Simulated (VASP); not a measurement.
# Mg3CdS2 (R-3m) in VASP: single point with PBE

Aim: the single point of Mg3CdS2 with PBE.

All numbers are computed with VASP 6.6.1; they aren't measurements. Logs are shortened: lines on timing, memory, paths and dates and some standing lists are left out, and cuts for length are marked.

**1. The cell of the first run**

Symmetry: R-3m, No. 166, trigonal system. Conventional cell: a = 6.326 Å, b = 6.326 Å, c = 14.905 Å, α = 90.00°, β = 90.00°, γ = 120.00°. Mg (site symmetry 2/m) has 2 S at 2.45 Å and 2 Cd at 3.08 Å and 4 Mg at 3.16 Å within 3.2 Å. Within 4.2 Å of Cd (site symmetry -3m) lie 6 Mg at 3.08 Å and 8 S at 3.75 to 4.12 Å. Within 3.2 Å of S (site symmetry 3m) lie 3 Mg at 2.45 Å.

The cell was generated, and may not be a known phase.

**2. Single point, PBE**

INCAR

```
SYSTEM = Mg3CdS2
PREC     = Accurate       ! precision mode
ENCUT    = 600            ! plane-wave cutoff, eV
EDIFF    = 1E-6           ! SCF threshold, eV
ISMEAR   = 0              ! smearing method
SIGMA    = 0.2            ! smearing width, eV
LREAL    = .False.        ! projectors in reciprocal space
LASPH    = .True.         ! aspherical terms in the spheres
NELM     = 120            ! most SCF steps
ALGO     = Normal         ! electronic algorithm
ISIF     = 2              ! what is computed and relaxed
LWAVE    = .False.        ! write WAVECAR
LCHARG   = .False.        ! write CHGCAR
GGA      = PE             ! functional
NBANDS   = 24             ! bands
GGA_COMPAT= .False.
```

KPOINTS

```
Automatic mesh
0
Gamma
  4 4 4
  0 0 0
```

POSCAR

```
Mg3CdS2
1.0
    3.1629810441      1.8261479591      4.9683414293
   -3.1629810441      1.8261479591      4.9683414293
    0.0000000000     -3.6522959126      4.9683414313
Mg Cd S
3 1 2
Direct
    0.0000000000      0.5000000000      0.0000000000
    0.5000000000      0.0000000000      0.0000000000
    0.0000000000      0.0000000000      0.5000000000
    0.0000000000      0.0000000000      0.0000000000
    0.7234139251      0.7234139251      0.7234139251
    0.2765860749      0.2765860749      0.2765860749
```

Potentials or basis: VASP PAW PBE potentials, release 64 (Mg, Cd, S).

Command:

```bash
> cat potpaw_PBE.64/Mg/POTCAR potpaw_PBE.64/Cd/POTCAR potpaw_PBE.64/S/POTCAR > POTCAR
> mpirun -np 1 vasp_std > vasp.out
```

OUTCAR:

```text
SYSTEM = Mg3CdS2
   PREC = Accurate
   ENCUT = 600
   EDIFF = 1E-6
   ISMEAR = 0
   LREAL = .False.
   LASPH = .True.
   NELM = 120
   ISIF = 2
   GGA = PE

 ion  position               nearest neighbor table
   1  0.000  0.500  0.000-   5 2.45   6 2.45   4 3.08   4 3.08   3 3.16   3 3.16   2 3.16   2 3.16

   2  0.500  0.000  0.000-   5 2.45   6 2.45   4 3.08   4 3.08   3 3.16   3 3.16   1 3.16   1 3.16

   3  0.000  0.000  0.500-   5 2.45   6 2.45   4 3.08   4 3.08   2 3.16   1 3.16   1 3.16   2 3.16

   4  0.000  0.000  0.000-   3 3.08   3 3.08   1 3.08   2 3.08   1 3.08   2 3.08
   5  0.723  0.723  0.723-   1 2.45   2 2.45   3 2.45
   6  0.277  0.277  0.277-   1 2.45   2 2.45   3 2.45

  LATTYP: Found a trigonal (rhomboedric) cell.
 ALAT       =     6.1663345686
 COS(alpha) =     0.4737779954

  Lattice vectors:

 A1 = (   3.1629810441,   1.8261479591,   4.9683414293)
 A2 = (  -3.1629810441,   1.8261479591,   4.9683414293)
 A3 = (   0.0000000000,  -3.6522959126,   4.9683414313)

Analysis of symmetry for initial positions (statically):
=====================================================================
 Subroutine PRICEL returns:
 Original cell was already a primitive cell.

 Routine SETGRP: Setting up the symmetry group for a
 trigonal (rhombohedral) supercell.

 Subroutine GETGRP returns: Found 12 space group operations
 (whereof 12 operations were pure point group operations)
 out of a pool of 12 trial point group operations.

The static configuration has the point symmetry D_3d.

Analysis of symmetry for dynamics (positions and initial velocities):
=====================================================================
 Subroutine PRICEL returns:
 Original cell was already a primitive cell.

 Routine SETGRP: Setting up the symmetry group for a
 trigonal (rhombohedral) supercell.

 Subroutine GETGRP returns: Found 12 space group operations
 (whereof 12 operations were pure point group operations)
 out of a pool of 12 trial point group operations.

The dynamic configuration has the point symmetry D_3d.

 Subroutine INISYM returns: Found 12 space group operations
 (whereof 12 operations are pure point group operations),
 and found     1 'primitive' translations

----------------------------------------------------------------------------------------

                                     Primitive cell

[... 87 lines left out ...]
   LREAL  =      F    real-space projection
   EDIFFG = 0.1E-04   stopping-criterion for IOM
   NSW    =      0    number of steps for IOM
   IBRION =     -1    ionic relax: 0-MD 1-quasi-New 2-CG
   NFREE  =      0    steps in history (QN), initial steepest desc. (CG)
   ISIF   =      2    stress and relaxation
   ISYM   =      2    0-nonsym 1-usesym 2-fastsym
   POTIM  = 0.5000    time-step for ionic-motion
   TEBEG  =    0.0;   TEEND  =   0.0 temperature during run
   PSTRESS=    0.0 pullay stress
   NELECT =      30.0000    total number of electrons
   NUPDOWN=      -1.0000    fix difference up-down
   EMIN   =  10.00;   EMAX   =-10.00  energy-range for DOS
   EFERMI =   0.00;   METHOD = LEGACY
   ISMEAR =     0;   SIGMA  =   0.20  broadening in eV -4-tet -1-fermi 0-gaus
   EFERMI_NEDOS =   21; number of points for ismear=-14 and -15
   IALGO  =     38    algorithm
   IMIX   =      4    mixing-type and parameters
     AMIX     =   0.40;   BMIX     =  1.00
     AMIX_MAG =   1.60;   BMIX_MAG =  1.00
  volume/ion in A,a.u.               =      28.70       193.66
  Fermi-wavevector in a.u.,A,eV,Ry     =   0.914359  1.727888 11.375188  0.836053
  Thomas-Fermi vector in A             =   2.038977
   LORBIT       =      0    0 simple, 1 ext, 2 COOP (PROOUT), +10 PAW based schemes
   GGA     = PE    functional components
   LHFCALC =     F    Hartree Fock is set to
   AEXX    =    0.0000 exact exchange contribution
   IVDW    =     0    specifies the selected vdW correction
   LEPSILON=     F    determine dielectric tensor
   LRPA    =     F    only Hartree local field effects (RPA)
 non-spin polarized calculation
 Gauss-broadening in eV      SIGMA  =   0.20
  energy-cutoff  :      600.00
  volume of cell :      172.18
 maximum number of plane-waves:      5779
 NGX is ok and might be reduce to    50

 number of electron      29.9999997 magnetization

 Free energy of the ion-electron system (eV)
  ---------------------------------------------------
  ext. energy  EPLUGINS =         0.00000000
  ---------------------------------------------------
  free energy    TOTEN  =       -15.58266090 eV

  energy without entropy =      -15.55333981  energy(sigma->0) =      -15.56800035

 E-fermi :   1.7858     XC(G=0):  -7.8283

 val. band max:        1.6441202950   @ k =  -0.2500   0.2500   0.0000
 cond. band min:       1.8651501957   @ k =   0.2500   0.0000   0.0000
 fundamental gap:      0.2210299006
 Fermi energy:         1.7858321287

 k-point     1 :       0.0000    0.0000    0.0000
  band No.  band energies     occupation
      1     -11.0194      2.00000
      2     -10.6009      2.00000
      3      -6.8582      2.00000
      4      -6.8582      2.00000
      5      -6.8165      2.00000
      6      -6.7835      2.00000
[... 340 lines left out ...]
     23       6.1278      0.00000
     24       8.3408      0.00000

------------------------ aborting loop because EDIFF is reached ----------------------------------------

  FORCE on cell =-STRESS in cart. coord.  units (eV):
  Direction    XX          YY          ZZ          XY          YZ          ZX
  --------------------------------------------------------------------------------------
  -------------------------------------------------------------------------------------
  Total       -0.1275476     -0.1275476      0.0871589      0.0000000      0.0000000      0.0000000
  in kB       -1.1868274     -1.1868274      0.8110117      0.0000000      0.0000000      0.0000000
  external PRESSURE =      -0.5208810 kB  Pullay stress =       0.0000000 kB

 VOLUME and BASIS-vectors are now :
 -----------------------------------------------------------------------------
  energy-cutoff  :      600.00
  volume of cell :      172.18
      direct lattice vectors                 reciprocal lattice vectors
     3.162981044  1.826147959  4.968341429     0.158078722  0.091266793  0.067091471
    -3.162981044  1.826147959  4.968341429    -0.158078722  0.091266793  0.067091471
     0.000000000 -3.652295913  4.968341431     0.000000000 -0.182533585  0.067091471

 POSITION                                       TOTAL-FORCE (eV/Angst)
 -----------------------------------------------------------------------------------
     -1.58149      0.91307      2.48417        -0.000000      0.000000     -0.000000
      1.58149      0.91307      2.48417         0.000000      0.000000      0.000000
      0.00000     -1.82615      2.48417        -0.000000      0.000000      0.000000
      0.00000      0.00000      0.00000         0.000000      0.000000      0.000000
      0.00000      0.00000     10.78250        -0.000000      0.000000      0.019643
      0.00000      0.00000      4.12252        -0.000000     -0.000000     -0.019643
 -----------------------------------------------------------------------------------
    total drift:                                0.000000      0.000000     -0.000000

  FREE ENERGIE OF THE ION-ELECTRON SYSTEM (eV)
  ---------------------------------------------------
  free  energy   TOTEN  =       -15.5826608979 eV

  energy  without entropy=      -15.5533398102  energy(sigma->0) =      -15.56800035
```

stdout:

```text
POSCAR found type information on POSCAR MgCdS
 POSCAR found :  3 types and       6 ions
 scaLAPACK will be used
 LDA part: xc-table for (Slater+PW92), standard interpolation
 POSCAR, INCAR and KPOINTS ok, starting setup
 FFT: planning ... GRIDC
 FFT: planning ... GRID_SOFT
 FFT: planning ... GRID
 WAVECAR not read
 entering main loop
```

It took 2 min on 1 thread of Intel Xeon 8481C, shared host; peak memory 0.38 GiB.

Results:

```yaml
Free_energy: -15.5827 eV
Pressure: -0.1 GPa
Largest_force: 0.020 eV/Å
Band_gap_on_the_k_mesh: 0.22 eV (least direct gap 0.37 eV)
```

Forces in eV/Å, atoms in the order of the input:
```
Mg   0.000  0.000  0.000
Mg   0.000  0.000  0.000
Mg   0.000  0.000  0.000
Cd   0.000  0.000  0.000
S    0.000  0.000  0.020
S    0.000  0.000 -0.020
```

Levels at points of the mesh, in eV from the valence-band top:
```
           k point  band 13  band 14  band 15  band 16  band 17  band 18
(0.00, 0.00, 0.00)    -2.74    -2.74    -0.53     0.39     0.39     1.36
(0.50, 0.00, 0.00)    -3.18    -1.50     0.00     0.57     1.75     1.78
(0.50, 0.50, 0.00)    -2.48    -2.07    -0.55     0.94     1.51     1.88
(0.50, 0.50, 0.50)    -3.18    -1.96    -0.01     1.90     1.90     2.05
```
